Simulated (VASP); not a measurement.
# Nb (Im-3m) in VASP: a series of runs

Runs on Nb. Level: PBE. Tasks: single point.

All numbers are computed with VASP 6.6.1; they aren't measurements. Logs are shortened: lines on timing, memory, paths and dates and some standing lists are left out, and cuts for length are marked.

## 1. The cell of the first run

Symmetry: Im-3m, No. 229, cubic system. Conventional cell: a = 3.265 Å, b = 3.265 Å, c = 3.265 Å, α = 90.00°, β = 90.00°, γ = 90.00°. Nb (site symmetry m-3m) has 14 Nb at 2.83 to 3.27 Å within 3.7 Å.

## 2. Single point, PBE (volume scaled by 0.96)

INCAR reads:

```
PREC = Accurate
ENCUT = 520
EDIFF = 1E-6
ISMEAR = -1
SIGMA = 0.08
LREAL = False
LASPH = True
NELM = 60
ALGO = Normal
ISIF = 2
LWAVE = False
LCHARG = False
GGA = PE
NBANDS = 12
```

KPOINTS reads:

```
regular mesh
0
Gamma
  16 16 16
```

POSCAR reads:

```
Nb
1.0
   -1.6325142308      1.6325142308      1.6325142308
    1.6325142308     -1.6325142308      1.6325142308
    1.6325142308      1.6325142308     -1.6325142308
Nb
1
Direct
    0.0000000000      0.0000000000      0.0000000000
```

Potentials or basis: VASP PAW PBE potentials, release 64 (Nb_sv).

Started as:

```sh
cat potpaw_PBE.64/Nb_sv/POTCAR > POTCAR
mpirun -np 1 vasp_std > vasp.out
```

OUTCAR:

```text
PREC = Accurate
   ENCUT = 520
   EDIFF = 1E-6
   ISMEAR = -1
   LREAL = False
   LASPH = True
   NELM = 60
   ISIF = 2
   GGA = PE

 ion  position               nearest neighbor table
   1  0.000  0.000  0.000-

  LATTYP: Found a body centered cubic cell.
 ALAT       =     3.2650284616

  Lattice vectors:

 A1 = (  -1.6325142308,   1.6325142308,   1.6325142308)
 A2 = (   1.6325142308,  -1.6325142308,   1.6325142308)
 A3 = (   1.6325142308,   1.6325142308,  -1.6325142308)

Analysis of symmetry for initial positions (statically):
=====================================================================
 Subroutine PRICEL returns:
 Original cell was already a primitive cell.

 Routine SETGRP: Setting up the symmetry group for a
 body centered cubic supercell.

 Subroutine GETGRP returns: Found 48 space group operations
 (whereof 48 operations were pure point group operations)
 out of a pool of 48 trial point group operations.

The static configuration has the point symmetry O_h .

Analysis of symmetry for dynamics (positions and initial velocities):
=====================================================================
 Subroutine PRICEL returns:
 Original cell was already a primitive cell.

 Routine SETGRP: Setting up the symmetry group for a
 body centered cubic supercell.

 Subroutine GETGRP returns: Found 48 space group operations
 (whereof 48 operations were pure point group operations)
 out of a pool of 48 trial point group operations.

The dynamic configuration has the point symmetry O_h .

 Subroutine INISYM returns: Found 48 space group operations
 (whereof 48 operations are pure point group operations),
 and found     1 'primitive' translations

----------------------------------------------------------------------------------------

                                     Primitive cell

  volume of cell :      17.4033

  direct lattice vectors                    reciprocal lattice vectors
    -1.632514231  1.632514231  1.632514231     0.000000000  0.306276044  0.306276044
     1.632514231 -1.632514231  1.632514231     0.306276044  0.000000000  0.306276044
     1.632514231  1.632514231 -1.632514231     0.306276044  0.306276044  0.000000000

  length of vectors
     2.827597592  2.827597592  2.827597592     0.433139735  0.433139735  0.433139735

  position of ions in fractional coordinates (direct lattice)
     0.000000000  0.000000000  0.000000000

  ion indices of the primitive-cell ions
   primitive index   ion index
                 1           1

----------------------------------------------------------------------------------------

 KPOINTS: regular mesh

Automatic generation of k-mesh.
 Grid dimensions read from file:
 generate k-points for:   16   16   16

 Generating k-lattice:

  Cartesian coordinates                     Fractional coordinates (reciprocal lattice)
     0.000000000  0.019142253  0.019142253     0.062500000  0.000000000  0.000000000
     0.019142253  0.000000000  0.019142253     0.000000000  0.062500000  0.000000000
     0.019142253  0.019142253  0.000000000     0.000000000  0.000000000  0.062500000

  Length of vectors
     0.027071233  0.027071233  0.027071233

  Shift w.r.t. Gamma in fractional coordinates (k-lattice)
     0.000000000  0.000000000  0.000000000

 Subroutine IBZKPT returns following result:
 ===========================================

 Found    145 irreducible k-points:

 Following reciprocal coordinates:
            Coordinates               Weight
  0.000000  0.000000  0.000000      1.000000
  0.062500  0.000000  0.000000     12.000000
  0.125000  0.000000  0.000000     12.000000
  0.187500  0.000000  0.000000     12.000000
  0.250000  0.000000  0.000000     12.000000
  0.312500  0.000000  0.000000     12.000000
[... 16 lines left out ...]
  0.187500  0.187500  0.000000     24.000000
  0.250000  0.187500  0.000000     48.000000
 [... further k-points ...]
   k-points           NKPTS =    145   k-points in BZ     NKDIM =    145   number of bands    NBANDS=     12
   number of dos      NEDOS =    301   number of ions     NIONS =      1
   total plane-waves  NPLWV =  13824
   dimension x,y,z NGX =    24 NGY =   24 NGZ =   24
   dimension x,y,z NGXF=    48 NGYF=   48 NGZF=   48
   ions per type =               1
   NGX,Y,Z   is equivalent  to a cutoff of  14.11, 14.11, 14.11 a.u.
   NGXF,Y,Z  is equivalent  to a cutoff of  28.22, 28.22, 28.22 a.u.
 SYSTEM =  unknown system
   PREC   = accura    normal or accurate (medium, high low for compatibility)
   ISTART =      0    job   : 0-new  1-cont  2-samecut
   ICHARG =      2    charge: 1-file 2-atom 10-const
   ISPIN  =      1    spin polarized calculation?
   LNONCOLLINEAR =      F non collinear calculations
   LSORBIT =      F    spin-orbit coupling
   LASPH  =      T    aspherical Exc in radial PAW
   ENCUT  =  520.0 eV  38.22 Ry    6.18 a.u.   5.26  5.26  5.26*2*pi/ulx,y,z
   NELM   =     60;   NELMIN=  2; NELMDL= -5     # of ELM steps
   EDIFF  = 0.1E-05   stopping-criterion for ELM
   LREAL  =      F    real-space projection
   EDIFFG = 0.1E-04   stopping-criterion for IOM
   NSW    =      0    number of steps for IOM
   IBRION =     -1    ionic relax: 0-MD 1-quasi-New 2-CG
   NFREE  =      0    steps in history (QN), initial steepest desc. (CG)
   ISIF   =      2    stress and relaxation
   ISYM   =      2    0-nonsym 1-usesym 2-fastsym
   POTIM  = 0.5000    time-step for ionic-motion
   TEBEG  =    0.0;   TEEND  =   0.0 temperature during run
   PSTRESS=    0.0 pullay stress
   NELECT =      13.0000    total number of electrons
   NUPDOWN=      -1.0000    fix difference up-down
   EMIN   =  10.00;   EMAX   =-10.00  energy-range for DOS
   EFERMI =   0.00;   METHOD = LEGACY
   ISMEAR =    -1;   SIGMA  =   0.08  broadening in eV -4-tet -1-fermi 0-gaus
   EFERMI_NEDOS =   21; number of points for ismear=-14 and -15
   IALGO  =     38    algorithm
   IMIX   =      4    mixing-type and parameters
     AMIX     =   0.40;   BMIX     =  1.00
     AMIX_MAG =   1.60;   BMIX_MAG =  1.00
  volume/ion in A,a.u.               =      17.40       117.44
  Fermi-wavevector in a.u.,A,eV,Ry     =   1.485408  2.807013 30.020381  2.206436
  Thomas-Fermi vector in A             =   2.598823
   LORBIT       =      0    0 simple, 1 ext, 2 COOP (PROOUT), +10 PAW based schemes
   GGA     = PE    functional components
   LHFCALC =     F    Hartree Fock is set to
   AEXX    =    0.0000 exact exchange contribution
   IVDW    =     0    specifies the selected vdW correction
   LEPSILON=     F    determine dielectric tensor
   LRPA    =     F    only Hartree local field effects (RPA)
 non-spin polarized calculation
  energy-cutoff  :      520.00
  volume of cell :       17.40
 maximum number of plane-waves:       484
 NGX is ok and might be reduce to    24
   NGX = 11   NGY = 11   NGZ = 11

 number of electron      13.0000001 magnetization

 Free energy of the ion-electron system (eV)
  ---------------------------------------------------
  ext. energy  EPLUGINS =         0.00000000
  ---------------------------------------------------
  free energy    TOTEN  =       -10.21735464 eV

  energy without entropy =      -10.18822546  energy(sigma->0) =      -10.20279005

 E-fermi :  11.6769     XC(G=0): -12.6781

 val. band max:       11.6723077494   @ k =   0.1875   0.0000   0.0000
 cond. band min:      11.7017202555   @ k =  -0.3125   0.3125   0.0625
 fundamental gap:      0.0294125061
 Fermi energy:        11.6769204757

 k-point     1 :       0.0000    0.0000    0.0000
  band No.  band energies     occupation
      1     -42.6565      2.00000
      2     -17.8758      2.00000
      3     -17.8758      2.00000
      4     -17.8758      2.00000
      5       5.6600      2.00000
      6      12.0238      0.02582
      7      12.0239      0.02582
      8      12.0239      0.02582
      9      15.0487      0.00000
     10      15.0487      0.00000
     11      25.9796      0.00000
     12      25.9796      0.00000

 k-point     2 :       0.0625    0.0000    0.0000
  band No.  band energies     occupation
      1     -42.6460      2.00000
      2     -17.9382      2.00000
      3     -17.8945      2.00000
      4     -17.8763      2.00000
      5       5.8285      2.00000
      6      11.9186      0.09296
      7      11.9989      0.03513
      8      12.1854      0.00347
      9      14.8840      0.00000
     10      15.0483      0.00000
     11      26.1213      0.00000
     12      26.2707      0.00000

 k-point     3 :       0.1250    0.0000    0.0000
  band No.  band energies     occupation
      1     -42.6161      2.00000
      2     -18.1133      2.00000
      3     -17.9476      2.00000
      4     -17.8780      2.00000
      5       6.3032      2.00000
      6      11.6343      1.26002
      7      11.8882      0.13307
      8      12.6621      0.00001
      9      14.5674      0.00000
     10      15.0579      0.00000
     11      26.4520      0.00000
     12      27.1088      0.00000
[... 286 lines left out ...]
 k-point    23 :       0.1875    0.1875    0.0000
  band No.  band energies     occupation
      1     -42.4508      2.00000
      2     -18.9107      2.00000
      3     -18.2390      2.00000
      4     -17.9872      2.00000
      5       8.6247      2.00000
      6      10.5340      2.00000
      7      10.9839      1.99965
      8      14.2142      0.00000
      9      15.7505      0.00000
     10      16.4484      0.00000
     11      26.0394      0.00000
     12      27.4522      0.00000

 k-point    24 :       0.2500    0.1875    0.0000
  band No.  band energies     occupation
      1     -42.4079      2.00000
      2     -19.0609      2.00000
      3     -18.3649      2.00000
      4     -18.0074      2.00000
      5       8.8819      2.00000
      6      10.3054      2.00000
      7      11.2552      1.98978
      8      14.4546      0.00000
      9      15.8773      0.00000
     10      17.8422      0.00000
     11      25.0572      0.00000
     12      26.7223      0.00000

 [... further k-points ...]

------------------------ aborting loop because EDIFF is reached ----------------------------------------

  FORCE on cell =-STRESS in cart. coord.  units (eV):
  Direction    XX          YY          ZZ          XY          YZ          ZX
  --------------------------------------------------------------------------------------
  -------------------------------------------------------------------------------------
  Total        0.7775673      0.7775673      0.7775673     -0.0000000     -0.0000000      0.0000000
  in kB       71.5842781     71.5842781     71.5842781     -0.0000000     -0.0000000      0.0000000
  external PRESSURE =      71.5842781 kB  Pullay stress =       0.0000000 kB

 VOLUME and BASIS-vectors are now :
 -----------------------------------------------------------------------------
  energy-cutoff  :      520.00
  volume of cell :       17.40
      direct lattice vectors                 reciprocal lattice vectors
    -1.632514231  1.632514231  1.632514231     0.000000000  0.306276044  0.306276044
     1.632514231 -1.632514231  1.632514231     0.306276044  0.000000000  0.306276044
     1.632514231  1.632514231 -1.632514231     0.306276044  0.306276044  0.000000000

 POSITION                                       TOTAL-FORCE (eV/Angst)
 -----------------------------------------------------------------------------------
      0.00000      0.00000      0.00000         0.000000     -0.000000     -0.000000
 -----------------------------------------------------------------------------------
    total drift:                                0.000000      0.000000     -0.000000

  FREE ENERGIE OF THE ION-ELECTRON SYSTEM (eV)
  ---------------------------------------------------
  free  energy   TOTEN  =       -10.2173546362 eV

  energy  without entropy=      -10.1882254643  energy(sigma->0) =      -10.20279005
```

It took 27 s on 1 thread of Intel Xeon 8259CL, shared host; peak memory 0.16 GiB.

What came out:

```
Free energy : -10.2174 eV
Pressure    : 7.2 GPa
```

Levels at points of the mesh, in eV from the Fermi level:
```tsv
k point	band 4	band 5	band 6	band 7	band 8	band 9
(0.00, 0.00, 0.00)	-29.55	-6.02	0.35	0.35	0.35	3.37
(0.50, 0.00, 0.00)	-29.57	-3.88	-1.77	2.45	3.43	4.14
(0.50, 0.50, 0.50)	-30.58	-3.93	-3.93	5.84	5.84	5.84
```

## 3. Single point, PBE (volume scaled by 0.98)

INCAR reads:

```
  PREC = Accurate
  ENCUT = 520
  EDIFF = 1E-7
  ISMEAR = -1
  SIGMA = 0.08
  LREAL = F
  LASPH = T
  NELM = 60
  ALGO = Normal
  ISIF = 2
  LWAVE = F
  LCHARG = F
  GGA = PE
  NBANDS = 12
```

KPOINTS is that of step 2.

POSCAR reads:

```
Nb
1.0
   -1.6437733055      1.6437733055      1.6437733055
    1.6437733055     -1.6437733055      1.6437733055
    1.6437733055      1.6437733055     -1.6437733055
Nb
1
Direct
    0.0000000000      0.0000000000      0.0000000000
```

Potentials or basis: VASP PAW PBE potentials, release 64 (Nb_sv).

Started as:

```sh
cat potpaw_PBE.64/Nb_sv/POTCAR > POTCAR
mpirun -np 1 vasp_std > vasp.out
```

It took 30 s on 1 thread of Intel Xeon 8259CL, shared host; peak memory 0.16 GiB.

The run converged. Its results:

```yaml
Free_energy: -10.2293 eV
Pressure: 3.2 GPa
```

Levels at points of the mesh, in eV from the Fermi level:
```csv
k point,band 2,band 3,band 4,band 5,band 6,band 7,band 8,band 9,band 10,band 11
"(0.00, 0.00, 0.00)",-29.63,-29.63,-29.63,-5.98,0.35,0.35,0.35,3.31,3.31,14.25
"(0.50, 0.00, 0.00)",-31.04,-30.07,-29.64,-3.79,-1.71,2.34,3.35,4.04,6.48,11.65
"(0.50, 0.50, 0.50)",-30.59,-30.59,-30.59,-3.81,-3.81,5.69,5.69,5.69,9.18,9.18
```

## 4. Single point, PBE (volume scaled by 1.02)

INCAR, as its differences from that of step 3:

```diff
@@ -2,3 +2,3 @@
   ENCUT = 520
-  EDIFF = 1E-7
+  EDIFF = 1E-6
   ISMEAR = -1
@@ -7,3 +7,3 @@
   LASPH = T
-  NELM = 60
+  NELM = 80
   ALGO = Normal
```

KPOINTS reads:

```
Automatic mesh
0
Gamma
  16 16 16
```

POSCAR reads:

```
Nb
1.0
   -1.6658400098      1.6658400098      1.6658400098
    1.6658400098     -1.6658400098      1.6658400098
    1.6658400098      1.6658400098     -1.6658400098
Nb
1
Direct
    0.0000000000      0.0000000000      0.0000000000
```

Started as:

```sh
cat potpaw_PBE.64/Nb_sv/POTCAR > POTCAR
mpirun -np 1 vasp_std > vasp.out
```

It took 35 s on 1 thread of Intel Xeon 8259CL, shared host; peak memory 0.16 GiB.

It converged, with:

- Free energy: -10.2287 eV
- Pressure: -3.5 GPa

Levels at points of the mesh, in eV from the Fermi level:
```csv
k point,band 2,band 3,band 4,band 5,band 6,band 7,band 8,band 9,band 10,band 11
"(0.00, 0.00, 0.00)",-29.76,-29.76,-29.76,-5.91,0.36,0.36,0.36,3.18,3.18,14.13
"(0.50, 0.00, 0.00)",-31.01,-30.16,-29.77,-3.63,-1.59,2.14,3.20,3.86,6.15,11.52
"(0.50, 0.50, 0.50)",-30.62,-30.62,-30.62,-3.58,-3.58,5.41,5.41,5.41,8.84,8.84
```

## 5. Summary

| cell | gap on the mesh (eV) | pressure (GPa) |
| --- | --- | --- |
| a = 2.828 Å, angles 109.5°, 1 atom | none | 7.2 |
| a = 2.847 Å, angles 109.5°, 1 atom | none | 3.2 |
| a = 2.885 Å, angles 109.5°, 1 atom | none | -3.5 |

Alike in all rows: task single point; level PBE; potentials or basis VASP PAW PBE potentials, release 64 (Nb_sv); no spin polarisation; k mesh 16 × 16 × 16; cutoff (eV) 520; smearing fermi-dirac 0.08 eV.

Total energies depend on the potentials used, so only differences within one code and one set of settings carry meaning.
